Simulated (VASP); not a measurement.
TaN: single point with r2SCAN

Crystal: TaN.

```xyz
16
Lattice="0.0000 0.0000 5.7692 5.8723 0.0000 0.0000 -2.9362 5.0856 0.0000" Properties=species:S:1:pos:R:3 pbc="T T T"
Ta    0.0000    1.6952    1.4423
Ta    0.0000    1.6952    4.3269
Ta   -1.4681    4.2380    1.4423
Ta   -1.4681    4.2380    4.3269
Ta    2.9362    1.6952    1.4423
Ta    2.9362    1.6952    4.3269
Ta    1.4681    4.2380    1.4423
Ta    1.4681    4.2380    4.3269
N     1.4681    2.5428    0.0000
N     1.4681    2.5428    2.8846
N     2.9362    0.0000    0.0000
N     2.9362    0.0000    2.8846
N    -1.4681    2.5428    0.0000
N    -1.4681    2.5428    2.8846
N     0.0000    0.0000    0.0000
N     0.0000    0.0000    2.8846
```

```
Program                : VASP 6.6.1
Task                   : single point
Functional             : r2SCAN
Potentials or basis    : VASP PAW PBE potentials, release 64 (Ta_pv, N)
Cutoff                 : 520 eV
k mesh                 : 6 × 6 × 6
Occupations            : gaussian, width 0.1 eV
Spin                   : no spin polarisation
Dipole correction      : no
Further INCAR settings : LREAL = Auto; ALGO = Normal; EDIFF = 1e-06; NBANDS = 78
```

```yaml
Pressure: 1.6 GPa
Band_gap_on_the_k_mesh: zero (bands 64 and 65 overlap by 0.37 eV)
```

Stress tensor (GPa, compression positive):
```
1.52 0.00 0.00
0.00 1.52 0.00
0.00 0.00 1.80
```

Levels at points of the mesh, in eV from the Fermi level:
| k point | band 62 | band 63 | band 64 | band 65 | band 66 | band 67 |
| --- | --- | --- | --- | --- | --- | --- |
| (0.00, 0.00, 0.00) | -0.58 | -0.58 | -0.14 | -0.14 | 2.31 | 2.45 |
| (0.50, 0.00, 0.00) | -1.67 | -0.48 | -0.48 | 0.83 | 0.83 | 0.83 |
| (0.00, 0.50, 0.00) | -1.33 | -1.30 | -1.30 | 1.28 | 1.28 | 1.79 |
| (0.50, 0.50, 0.00) | -1.27 | -1.27 | -1.27 | 1.91 | 1.91 | 1.91 |

Run time: 69 min on 1 thread of Intel Xeon 8259CL, on a shared host, peak memory 0.5 GiB.

Caveat: the PAW data sets were made with another functional, which shifts forces and pressure a little; spin-orbit coupling is left out, which moves the levels of the heavy elements.
